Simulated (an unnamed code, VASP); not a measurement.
## C in VASP and in the unnamed code

File INCAR:

```
PREC = Accurate
ENCUT = 520
EDIFF = 1E-6
ISMEAR = 0
SIGMA = 0.05
LREAL = F
LASPH = T
NELM = 80
ALGO = Normal
ISIF = 2
LWAVE = F
LCHARG = F
GGA = PS
IVDW = 12
NBANDS = 11
```

KPOINTS

```
regular mesh
0
Gamma
  15 15 15
```

File POSCAR:

```
C
1.0
    1.2291305633      0.7096388616      3.2835658809
   -1.2291305633      0.7096388616      3.2835658809
    0.0000000000     -1.4192777231      3.2835658809
C
2
Direct
    0.1503118573      0.1828551861      0.1665835217
    0.8496881427      0.8171448139      0.8334164783
```

Input for the unnamed code:

```yaml
crystal:
  lattice:
    - [1.2291305633, 0.7096388616, 3.2835658809]
    - [-1.2291305633, 0.7096388616, 3.2835658809]
    - [0.0, -1.4192777231, 3.2835658809]
  atoms:
    - { symbol: C, position: [0.1503118573, 0.1828551861, 0.1665835217] }
    - { symbol: C, position: [0.8496881427, 0.8171448139, 0.8334164783] }
basis:
  ecutwfc: 520.0
kpoints:
  mp_grid: { grid: [15, 15, 15] }
hamiltonian:
  xc: pbesol
  dispersion: d3bj
scf:
  occupations: { method: gaussian, width: 0.05 }
output:
  forces: true
  stress: true
  eigenvalues: true
  write_density: true
  write_potential: true
  elf: true
  volumetric_format: npy
```

Change from the starting cell: mode 5 frozen in at -0.040 Å, equal normal strain along x, y and z +0.0000.

Alike in both runs: task single point; functional PBEsol; dispersion D3(BJ); k mesh 15 × 15 × 15; occupations gaussian, width 0.05 eV; no spin polarisation.

|  | VASP | unnamed code |
| --- | --- | --- |
| version | VASP 6.6.1 | unnamed code |
| potentials or method | VASP PAW PBE potentials, release 64 (C) | scalar-relativistic, plane waves, PAW |
| plane-wave cutoff (eV) | 520 | 520 |
| valence electrons in the cell | 8 | 8 |

```csv
,VASP,unnamed code,unnamed code less VASP
gap on the k mesh at the Fermi level (eV),0.15,0.15,+0.001
least direct gap on the mesh (eV),0.24,0.24,0.000
pressure (GPa),3.7,3.1,-0.64
"traceless stress, the component that is largest in VASP (GPa)",-9.83,-9.62,+0.206
rms of the force components (eV/Å),2.563,2.556,-0.0069
```

VASP's potentials were made for PBE, not for PBEsol. Atom by atom the forces differ by 0.007 eV/Å (rms over components).

Cost of the runs:

- unnamed code: 21 s of wall time on 1 thread of an AMD EPYC 7R43 (Zen 3), started by `dft run input.yaml --threads 1 --pin off --max-ram 2048MiB --backend cpu --events-out ev --progress --plain --runs-dir out`.

Each run was timed once on a host shared with other jobs, which can slow it. A run may also have computed things that aren't shown. The unnamed code was a development build. These times show the scale of the cost.
